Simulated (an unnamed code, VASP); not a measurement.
Pb: VASP beside the unnamed code

```
Pb
1.0
     3.58210    0.00000    0.00000
    -1.79105    3.10219    0.00000
     0.00000    0.00000   11.62752
Pb
4
Direct
  0.00000 0.00000 0.00000
  0.00000 0.00000 0.50000
  0.33333 0.66667 0.25000
  0.66667 0.33333 0.75000
```

Alike in both runs: task single point; functional PBEsol; k mesh 12 × 12 × 4; occupations fermi-dirac, width 0.1 eV; no spin polarisation.

```csv
,VASP,unnamed code
version,VASP 6.6.1,unnamed code
potentials or method,"VASP PAW PBE potentials, release 64 (Pb_d)","plane waves (420 eV) with PAW, scalar-relativistic"
plane-wave cutoff (eV),520,420
valence electrons in the cell,56,56
```

```csv
,VASP,unnamed code,unnamed code less VASP
pressure (GPa),-3.0,-2.9,+0.08
"traceless stress, the component that is largest in VASP (GPa)",0.15,0.15,+0.004
```

VASP's potentials were made for PBE, not for PBEsol, and the unnamed code warns of the same on its side.

Spin-orbit coupling is off throughout.
